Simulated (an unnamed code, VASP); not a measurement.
## PbO2: VASP beside the unnamed code

```xyz
3
Lattice="0.0000 2.6581 2.6581 2.6581 0.0000 2.6581 2.6581 2.6581 0.0000" Properties=species:S:1:pos:R:3 pbc="T T T"
Pb    0.0000    0.0000    0.0000
O     1.3291    1.3291    1.3291
O     3.9872    3.9872    3.9872
```

Alike in both runs: functional r2SCAN; k mesh 8 × 8 × 8; occupations gaussian, width 0.1 eV; no spin polarisation.

The unnamed code relaxed the structure, and its values are those at the end. VASP's run is a single point on that final structure, the one shown.

```csv
,VASP,unnamed code
version,VASP 6.6.1,unnamed code
potentials or method,"VASP PAW PBE potentials, release 64 (Pb_d, O_h)","scalar-relativistic, plane waves, PAW"
plane-wave cutoff (eV),1480,500
valence electrons in the cell,26,26
```

```tsv
	VASP	unnamed code	unnamed code less VASP
gap on the k mesh at the Fermi level (eV)	none	none	-
pressure (GPa)	1.0	0.0	-0.99
```

VASP's potentials were made for PBE, not for r2SCAN. A gap of «none» marks a metal or a gap that the smearing closes. The functional is the same, so the differences come from potentials, cutoffs and numerics.

Spin-orbit coupling is off throughout.

Run times:

- unnamed code: 14 s of wall time on 1 thread of a virtual AMD Turin (Zen 5), started by `dft run input.yaml --threads 1 --pin off --max-ram 2560MiB --backend cpu --events-out ev --progress --plain --runs-dir out`.

Each run was timed once on a shared host, so it is rough. The unnamed code's time covers its whole relaxation, of 8 steps. The unnamed code was a development build.
